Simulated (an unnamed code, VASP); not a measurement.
## One calculation of KI, two programs

```
K I
1.0
     2.58348   -4.37516    0.00000
     2.58348    4.37516    0.00000
     0.00000    0.00000    8.20744
K I
2 2
Direct
  0.50000 0.50000 0.50000
  0.50000 0.50000 0.00000
  0.84023 0.15977 0.25000
  0.15977 0.84023 0.75000
```

Alike in both runs: task single point; functional LDA; k mesh 6 × 6 × 4; occupations gaussian, width 0.05 eV; no spin polarisation.

|  | VASP | unnamed code |
| --- | --- | --- |
| version | VASP 6.6.1 | unnamed code |
| potentials or method | VASP PAW LDA potentials, release 64 (K_sv, I) | scalar-relativistic, plane waves, PAW |
| plane-wave cutoff (eV) | 520 | 420 |
| valence electrons in the cell | 32 | 52 |

VASP gave:

* gap on the k mesh at the Fermi level (eV): 3.47
* least direct gap on the mesh (eV): 3.47
* pressure (GPa): -1.6
* traceless stress, the component that is largest in VASP (GPa): 0.66
* rms of the force components (eV/Å): 0.014

**Question.** Which values does the unnamed code return?

**Answer.** gap on the k mesh at the Fermi level (eV): 3.46; least direct gap on the mesh (eV): 3.46; pressure (GPa): -1.6; traceless stress, the component that is largest in VASP (GPa): 0.67; rms of the force components (eV/Å): 0.014.

LDA's correlation is that of Perdew and Zunger in VASP and of Perdew and Wang (1992) in the unnamed code. Atom by atom the forces differ by 0.000 eV/Å (rms over components). VASP's potentials hold 32 valence electrons a cell and the unnamed code's 52, so a difference there can come from the potentials and not from the codes.

Spin-orbit coupling is off throughout.
